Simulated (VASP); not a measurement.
Input of a VASP 6.6.1 run:

File INCAR:

```
SYSTEM = InAs
ALGO     = Normal         ! electronic algorithm
EDIFF    = 1E-6           ! SCF threshold, eV
ENCUT    = 500            ! plane-wave cutoff, eV
GGA      = CA             ! functional
GGA_COMPAT= .False.      
ISIF     = 2              ! what is computed and relaxed
ISMEAR   = 0              ! smearing method
LASPH    = .True.         ! aspherical terms in the spheres
LCHARG   = .True.         ! write CHGCAR
LELF     = .True.         ! ELF
LREAL    = .False.        ! projectors in reciprocal space
LVHAR    = .True.       
LWAVE    = .False.        ! write WAVECAR
NBANDS   = 16             ! bands
NELM     = 120            ! most SCF steps
PREC     = Accurate       ! precision mode
SIGMA    = 0.1            ! smearing width, eV
```

File KPOINTS:

```
k-points
0
Gamma
  12 12 12
  0 0 0
```

Contents of POSCAR:

```
InAs
1.0
    0.0000000000      3.0427999115      3.0427999115
    3.0427999115      0.0000000000      3.0427999115
    3.0427999115      3.0427999115      0.0000000000
In As
1 1
Direct
    0.2500000000      0.2500000000      0.2500000000
    0.0000000000      0.0000000000      0.0000000000
```

Potentials or basis: VASP PAW LDA potentials, release 64 (In_d, As).

The run is started by

```bash
$ cat potpaw_LDA.64/In_d/POTCAR potpaw_LDA.64/As/POTCAR > POTCAR
$ mpirun -np 1 vasp_std > vasp.out
```

Task: What does it give for the band gap on the k mesh?

Result: Zero (filled and empty bands touch).

Task: Predict the pressure.

Result: -1.5 GPa.

Caveat: semilocal functionals underestimate gaps, and a narrow one can read as zero; spin-orbit coupling is left out, which moves the levels of the heavy elements.

Timing: the LDA single point behind this (2 atoms in its input) took 57 s on one MPI rank of Intel Xeon 8481C. The host was shared with other jobs.
